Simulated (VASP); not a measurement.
# BaC5 (P6/mmm) in VASP: single point with PBE

Aim: the single point of BaC5 with PBE.

All numbers are computed with VASP 6.6.1; they aren't measurements. Logs are shortened: lines on timing, memory, paths and dates and some standing lists are left out, and cuts for length are marked.

### Step 1. The cell of the first run

It takes space group P6/mmm (No. 191, hexagonal). Conventional cell: a = 5.133 Å, b = 5.133 Å, c = 2.764 Å, α = 90.00°, β = 90.00°, γ = 120.00°. Ba (site symmetry 6/mmm) has 18 C at 2.57 to 3.27 Å and 2 Ba at 2.76 Å within 3.4 Å. C (site symmetry mmm) has 10 C at 2.03 to 2.76 Å and 2 Ba at 2.57 Å within 2.8 Å. C (site symmetry -6m2) has 8 C at 2.03 to 2.76 Å within 2.8 Å.

The cell was generated, and may not be a known phase.

### Step 2. Single point, PBE

INCAR reads:

```
SYSTEM = BaC5
ALGO = Normal
EDIFF = 1E-6
ENCUT = 1300
GGA = PE
GGA_COMPAT = .FALSE.
ISIF = 2
ISMEAR = 0
LASPH = .TRUE.
LCHARG = .FALSE.
LREAL = .FALSE.
LWAVE = .FALSE.
NBANDS = 24
NELM = 120
PREC = Accurate
SIGMA = 0.1
```

KPOINTS reads:

```
k-points
0
G
  6 6 4
  0 0 0
```

POSCAR reads:

```
BaC5
1.0
    5.1334313524     -0.0000000036      0.0000000000
   -2.5667156731      4.4456819615      0.0000000000
    0.0000000000      0.0000000000      2.7644210920
Ba C
1 5
Direct
    0.0000000000      0.0000000000      0.0000000000
    0.5000000000      0.0000000000      0.0000000000
    0.0000000000      0.5000000000      0.0000000000
    0.5000000000      0.5000000000      0.0000000000
    0.3333333333      0.6666666667      0.5000000000
    0.6666666667      0.3333333333      0.5000000000
```

Potentials or basis: VASP PAW PBE potentials, release 64 (Ba_sv, C_h).

The run is started by

```
$ cat potpaw_PBE.64/Ba_sv/POTCAR potpaw_PBE.64/C_h/POTCAR > POTCAR
$ mpirun -np 1 vasp_std > vasp.out
```

OUTCAR:

```text
SYSTEM = BaC5
   EDIFF = 1E-6
   ENCUT = 1300
   GGA = PE
   ISIF = 2
   ISMEAR = 0
   LASPH = .TRUE.
   LREAL = .FALSE.
   NELM = 120
   PREC = Accurate

 ion  position               nearest neighbor table
   1  0.000  0.000  0.000-   4 2.57   4 2.57   3 2.57   3 2.57   2 2.57   2 2.57
   2  0.500  0.000  0.000-   1 2.57   1 2.57
   3  0.000  0.500  0.000-   1 2.57   1 2.57
   4  0.500  0.500  0.000-   1 2.57   1 2.57
   5  0.333  0.667  0.500-
   6  0.667  0.333  0.500-

  LATTYP: Found a hexagonal cell.
 ALAT       =     5.1334313524
 C/A-ratio  =     0.5385133066

  Lattice vectors:

 A1 = (   5.1334313524,  -0.0000000036,   0.0000000000)
 A2 = (  -2.5667156731,   4.4456819615,   0.0000000000)
 A3 = (   0.0000000000,   0.0000000000,   2.7644210920)

Analysis of symmetry for initial positions (statically):
=====================================================================
 Subroutine PRICEL returns:
 Original cell was already a primitive cell.

 Routine SETGRP: Setting up the symmetry group for a
 hexagonal supercell.

 Subroutine GETGRP returns: Found 24 space group operations
 (whereof 24 operations were pure point group operations)
 out of a pool of 24 trial point group operations.

The static configuration has the point symmetry D_6h.

Analysis of symmetry for dynamics (positions and initial velocities):
=====================================================================
 Subroutine PRICEL returns:
 Original cell was already a primitive cell.

 Routine SETGRP: Setting up the symmetry group for a
 hexagonal supercell.

 Subroutine GETGRP returns: Found 24 space group operations
 (whereof 24 operations were pure point group operations)
 out of a pool of 24 trial point group operations.

The dynamic configuration has the point symmetry D_6h.

 Subroutine INISYM returns: Found 24 space group operations
 (whereof 24 operations are pure point group operations),
 and found     1 'primitive' translations

----------------------------------------------------------------------------------------

                                     Primitive cell

  volume of cell :      63.0885

  direct lattice vectors                    reciprocal lattice vectors
     5.133431352 -0.000000004  0.000000000     0.194801475  0.112468684  0.000000000
    -2.566715673  4.445681962  0.000000000     0.000000000  0.224937368  0.000000000
     0.000000000  0.000000000  2.764421092     0.000000000  0.000000000  0.361739390

  length of vectors
     5.133431352  5.133431352  2.764421092     0.224937368  0.224937368  0.361739390

  position of ions in fractional coordinates (direct lattice)
     0.000000000  0.000000000  0.000000000
     0.500000000  0.000000000  0.000000000
     1.000000000  0.500000000  0.000000000
     0.500000000  0.500000000  0.000000000
     0.333333333  0.666666667  0.500000000
     0.666666667  0.333333333  0.500000000

  ion indices of the primitive-cell ions
   primitive index   ion index
                 1           1
                 2           2
                 3           3
                 4           4
                 5           5
                 6           6

----------------------------------------------------------------------------------------

 KPOINTS: k-points

Automatic generation of k-mesh.
 Grid dimensions read from file:
 generate k-points for:    6    6    4

 Generating k-lattice:

  Cartesian coordinates                     Fractional coordinates (reciprocal lattice)
     0.032466913  0.018744781  0.000000000     0.166666667  0.000000000  0.000000000
     0.000000000  0.037489561  0.000000000     0.000000000  0.166666667  0.000000000
     0.000000000  0.000000000  0.090434848     0.000000000  0.000000000  0.250000000

  Length of vectors
     0.037489561  0.037489561  0.090434848

  Shift w.r.t. Gamma in fractional coordinates (k-lattice)
     0.000000000  0.000000000  0.000000000

 Subroutine IBZKPT returns following result:
 ===========================================

 Found     21 irreducible k-points:

 Following reciprocal coordinates:
            Coordinates               Weight
  0.000000  0.000000  0.000000      1.000000
  0.166667 -0.000000  0.000000      6.000000
  0.333333  0.000000  0.000000      6.000000
  0.500000 -0.000000  0.000000      3.000000
  0.166667  0.166667  0.000000      6.000000
  0.333333  0.166667  0.000000     12.000000
[... 13 lines left out ...]
  0.333333  0.166667  0.500000     12.000000
  0.333333  0.333333  0.500000      2.000000
   k-points           NKPTS =     21   k-points in BZ     NKDIM =     21   number of bands    NBANDS=     24
   number of dos      NEDOS =    301   number of ions     NIONS =      6
   total plane-waves  NPLWV = 129600
   dimension x,y,z NGX =    60 NGY =   60 NGZ =   36
   dimension x,y,z NGXF=   120 NGYF=  120 NGZF=   72
   ions per type =               1   5
   NGX,Y,Z   is equivalent  to a cutoff of  19.43, 19.43, 21.65 a.u.
   NGXF,Y,Z  is equivalent  to a cutoff of  38.86, 38.86, 43.30 a.u.
 SYSTEM =  BaC5
   PREC   = accura    normal or accurate (medium, high low for compatibility)
   ISTART =      0    job   : 0-new  1-cont  2-samecut
   ICHARG =      2    charge: 1-file 2-atom 10-const
   ISPIN  =      1    spin polarized calculation?
   LNONCOLLINEAR =      F non collinear calculations
   LSORBIT =      F    spin-orbit coupling
   LASPH  =      T    aspherical Exc in radial PAW
   ENCUT  = 1300.0 eV  95.55 Ry    9.77 a.u.  15.09 15.09  8.13*2*pi/ulx,y,z
   NELM   =    120;   NELMIN=  2; NELMDL= -5     # of ELM steps
   EDIFF  = 0.1E-05   stopping-criterion for ELM
   LREAL  =      F    real-space projection
   EDIFFG = 0.1E-04   stopping-criterion for IOM
   NSW    =      0    number of steps for IOM
   IBRION =     -1    ionic relax: 0-MD 1-quasi-New 2-CG
   NFREE  =      0    steps in history (QN), initial steepest desc. (CG)
   ISIF   =      2    stress and relaxation
   ISYM   =      2    0-nonsym 1-usesym 2-fastsym
   POTIM  = 0.5000    time-step for ionic-motion
   TEBEG  =    0.0;   TEEND  =   0.0 temperature during run
   PSTRESS=    0.0 pullay stress
   NELECT =      30.0000    total number of electrons
   NUPDOWN=      -1.0000    fix difference up-down
   EMIN   =  10.00;   EMAX   =-10.00  energy-range for DOS
   EFERMI =   0.00;   METHOD = LEGACY
   ISMEAR =     0;   SIGMA  =   0.10  broadening in eV -4-tet -1-fermi 0-gaus
   EFERMI_NEDOS =   21; number of points for ismear=-14 and -15
   IALGO  =     38    algorithm
   IMIX   =      4    mixing-type and parameters
     AMIX     =   0.40;   BMIX     =  1.00
     AMIX_MAG =   1.60;   BMIX_MAG =  1.00
  volume/ion in A,a.u.               =      10.51        70.96
  Fermi-wavevector in a.u.,A,eV,Ry     =   1.277807  2.414704 22.215453  1.632790
  Thomas-Fermi vector in A             =   2.410385
   LORBIT       =      0    0 simple, 1 ext, 2 COOP (PROOUT), +10 PAW based schemes
   GGA     = PE    functional components
   LHFCALC =     F    Hartree Fock is set to
   AEXX    =    0.0000 exact exchange contribution
   IVDW    =     0    specifies the selected vdW correction
   LEPSILON=     F    determine dielectric tensor
   LRPA    =     F    only Hartree local field effects (RPA)
 non-spin polarized calculation
 Gauss-broadening in eV      SIGMA  =   0.10
  energy-cutoff  :     1300.00
  volume of cell :       63.09
 maximum number of plane-waves:      6736
   NGX = 31   NGY = 31   NGZ = 17

 number of electron      30.0000000 magnetization

 Free energy of the ion-electron system (eV)
  ---------------------------------------------------
  ext. energy  EPLUGINS =         0.00000000
  ---------------------------------------------------
  free energy    TOTEN  =       -28.55564068 eV

  energy without entropy =      -28.53981225  energy(sigma->0) =      -28.54772646

 E-fermi :   6.5906     XC(G=0): -11.8357

 val. band max:        6.5794494589   @ k =   0.3333   0.0000   0.0000
 cond. band min:       6.6027608696   @ k =   0.5000  -0.0000   0.0000
 fundamental gap:      0.0233114107
 Fermi energy:         6.5905912365

 k-point     1 :       0.0000    0.0000    0.0000
  band No.  band energies     occupation
      1     -21.6891      2.00000
      2      -9.2064      2.00000
      3      -7.2918      2.00000
      4      -7.2918      2.00000
      5      -5.3553      2.00000
      6      -4.2983      2.00000
[... 16 lines left out ...]
     23      12.6000      0.00000
     24      12.6000      0.00000

 k-point     2 :       0.1667   -0.0000    0.0000
  band No.  band energies     occupation
      1     -21.6834      2.00000
      2      -9.4280      2.00000
      3      -7.4330      2.00000
      4      -7.0817      2.00000
      5      -5.9383      2.00000
      6      -3.9507      2.00000
[... 16 lines left out ...]
     23      13.0044      0.00000
     24      13.4763      0.00000

 k-point     3 :       0.3333    0.0000    0.0000
  band No.  band energies     occupation
      1     -21.6721      2.00000
      2      -9.7348      2.00000
      3      -7.6637      2.00000
      4      -7.4173      2.00000
      5      -5.4374      2.00000
      6      -3.2273      2.00000
[... 16 lines left out ...]
     23      13.2440      0.00000
     24      13.5577      0.00000

 k-point     4 :       0.5000   -0.0000    0.0000
  band No.  band energies     occupation
      1     -21.6664      2.00000
      2      -9.8527      2.00000
      3      -7.7618      2.00000
      4      -7.6544      2.00000
      5      -4.9045      2.00000
      6      -2.8206      2.00000
[... 16 lines left out ...]
     23      12.9625      0.00000
     24      13.0752      0.00000

 k-point     5 :       0.1667    0.1667    0.0000
  band No.  band energies     occupation
      1     -21.6749      2.00000
      2      -9.6325      2.00000
      3      -8.0481      2.00000
      4      -6.4752      2.00000
      5      -6.0845      2.00000
      6      -3.4961      2.00000
[... 16 lines left out ...]
     23      13.3543      0.00000
     24      13.7046      0.00000

 k-point     6 :       0.3333    0.1667    0.0000
  band No.  band energies     occupation
      1     -21.6664      2.00000
      2      -9.7245      2.00000
      3      -8.6186      2.00000
      4      -6.4436      2.00000
      5      -5.2823      2.00000
      6      -3.4479      2.00000
[... 16 lines left out ...]
     23      13.0522      0.00000
     24      13.1040      0.00000
[... 298 lines left out ...]
 k-point    18 :       0.5000   -0.0000    0.5000
  band No.  band energies     occupation
      1     -19.9326      2.00000
      2      -9.9206      2.00000
      3      -7.2698      2.00000
      4      -6.1137      2.00000
      5      -4.5234      2.00000
      6      -4.1047      2.00000
[... 16 lines left out ...]
     23      13.0532      0.00000
     24      13.6856      0.00000

 k-point    19 :       0.1667    0.1667    0.5000
  band No.  band energies     occupation
      1     -19.9388      2.00000
      2      -9.9579      2.00000
      3      -6.9392      2.00000
      4      -6.1460      2.00000
      5      -4.6804      2.00000
      6      -3.9960      2.00000
[... 16 lines left out ...]
     23      12.5882      0.00000
     24      13.6065      0.00000

 k-point    20 :       0.3333    0.1667    0.5000
  band No.  band energies     occupation
      1     -19.9327      2.00000
      2      -9.9209      2.00000
      3      -7.1490      2.00000
      4      -6.4110      2.00000
      5      -4.4712      2.00000
      6      -3.5447      2.00000
[... 16 lines left out ...]
     23      12.6915      0.00000
     24      13.3075      0.00000

 k-point    21 :       0.3333    0.3333    0.5000
  band No.  band energies     occupation
      1     -19.9306      2.00000
      2      -9.9086      2.00000
      3      -6.9035      2.00000
      4      -6.9035      2.00000
      5      -4.0669      2.00000
      6      -4.0669      2.00000
[... 16 lines left out ...]
     23      12.3937      0.00000
     24      12.3937      0.00000

------------------------ aborting loop because EDIFF is reached ----------------------------------------

  FORCE on cell =-STRESS in cart. coord.  units (eV):
  Direction    XX          YY          ZZ          XY          YZ          ZX
  --------------------------------------------------------------------------------------
  -------------------------------------------------------------------------------------
  Total        1.5206906      1.5206906      1.6375446     -0.0000000      0.0000000      0.0000000
  in kB       38.6190077     38.6190077     41.5865951     -0.0000000      0.0000000      0.0000000
  external PRESSURE =      39.6082035 kB  Pullay stress =       0.0000000 kB

 VOLUME and BASIS-vectors are now :
 -----------------------------------------------------------------------------
  energy-cutoff  :     1300.00
  volume of cell :       63.09
      direct lattice vectors                 reciprocal lattice vectors
     5.133431352 -0.000000004  0.000000000     0.194801475  0.112468684  0.000000000
    -2.566715673  4.445681962  0.000000000     0.000000000  0.224937368  0.000000000
     0.000000000  0.000000000  2.764421092     0.000000000  0.000000000  0.361739390

 POSITION                                       TOTAL-FORCE (eV/Angst)
 -----------------------------------------------------------------------------------
      0.00000      0.00000      0.00000        -0.000000      0.000000      0.000000
      2.56672     -0.00000      0.00000        -0.000000      0.000000      0.000000
     -1.28336      2.22284      0.00000        -0.000000      0.000000      0.000000
      1.28336      2.22284      0.00000        -0.000000      0.000000      0.000000
      0.00000      2.96379      1.38221         0.000000      0.000000      0.000000
      2.56672      1.48189      1.38221        -0.000000     -0.000000      0.000000
 -----------------------------------------------------------------------------------
    total drift:                                0.000000     -0.000000     -0.000000

  FREE ENERGIE OF THE ION-ELECTRON SYSTEM (eV)
  ---------------------------------------------------
  free  energy   TOTEN  =       -28.5556406777 eV

  energy  without entropy=      -28.5398122464  energy(sigma->0) =      -28.54772646
```

It took 4 min on 1 thread of AMD EPYC 7R43 (Zen 3), shared host; peak memory 0.35 GiB.

What came out:

* Free energy: -28.5556 eV
* Pressure: 4.0 GPa
* Band gap on the k mesh: zero (bands 15 and 16 overlap by 3.04 eV)

Caveat: the k points lie up to 0.57 Å⁻¹ apart, too coarse for converged energies and pressures of a metal; spin-orbit coupling is left out, which moves the levels of the heavy elements.

The gap in the log of VASP goes by the Fermi energy; the results here count the filled bands.